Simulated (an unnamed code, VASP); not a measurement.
**One calculation of Nb, two programs**

File INCAR:

```
SYSTEM = Nb
PREC     = Accurate       ! precision mode
ENCUT    = 520            ! plane-wave cutoff, eV
EDIFF    = 1E-6           ! SCF threshold, eV
ISMEAR   = 0              ! smearing method
SIGMA    = 0.15           ! smearing width, eV
LREAL    = .False.        ! projectors in reciprocal space
LASPH    = .True.         ! aspherical terms in the spheres
NELM     = 80             ! most SCF steps
ALGO     = Fast           ! electronic algorithm
ISIF     = 2              ! what is computed and relaxed
LWAVE    = .False.        ! write WAVECAR
LCHARG   = .True.         ! write CHGCAR
GGA      = PS             ! functional
LELF     = .True.         ! ELF
LVHAR    = .True.       
NBANDS   = 12             ! bands
```

Contents of KPOINTS:

```
Automatic mesh
0
Gamma
  20 20 20
  0 0 0
```

File POSCAR:

```
Nb
1.0
    0.0000000000      2.0304000000      2.1150000000
    2.0304000000      0.0000000000      2.1150000000
    2.0304000000      2.0304000000      0.0000000000
Nb
1
Direct
    0.0000000000      0.0000000000      0.0000000000
```

Input for the unnamed code:

```yaml
crystal:
  lattice:
    - [0.0, 2.0304, 2.115]
    - [2.0304, 0.0, 2.115]
    - [2.0304, 2.0304, 0.0]
  atoms:
    - { symbol: Nb, position: [0.0, 0.0, 0.0] }
basis:
  ecutwfc: 420
kpoints:
  mp_grid: { grid: [20, 20, 20] }
hamiltonian:
  xc: pbesol
scf:
  occupations: { method: gaussian, width: 0.15 }
output:
  forces: true
  stress: true
  eigenvalues: true
```

Change from the starting cell: strain -0.040 along x and y, +0.000 along z, atoms carried along.

Alike in both runs: task single point; functional PBEsol; k mesh 20 × 20 × 20; occupations gaussian, width 0.15 eV; no spin polarisation.

```csv
,VASP,unnamed code
version,VASP 6.6.1,unnamed code
potentials or method,"VASP PAW PBE potentials, release 64 (Nb_sv)","scalar-relativistic, plane waves, PAW"
plane-wave cutoff (eV),520,420
valence electrons in the cell,13,13
```

VASP gave:

- gap on the k mesh at the Fermi level (eV): none
- pressure (GPa): 6.7
- traceless stress, the component that is largest in VASP (GPa): 7.86

Q: Estimate the unnamed code's values.

A: gap on the k mesh at the Fermi level (eV): none; pressure (GPa): 7.0; traceless stress, the component that is largest in VASP (GPa): 7.89.

VASP's potentials were made for PBE, not for PBEsol. A gap of «none» marks a metal or a gap that the smearing closes.

Cost of the runs:

|  | unnamed code | VASP |
| --- | --- | --- |
| wall time | 3.4 s | not given |
| run on | 1 thread | 1 core |
| processor | not recorded | Intel Xeon Platinum 8559C (Emerald Rapids) |
| launch command | `dft run input.yaml --threads 1 --pin off --max-ram 1228MiB --backend cpu --events-out ev --progress --plain --runs-dir out` | `mpirun -np 1 vasp_std > vasp.out` |

Each time is that of a single run on a host shared with other jobs, which can slow it. A time includes anything else that the run computed. The unnamed code was a development build. These times show the scale of the cost.
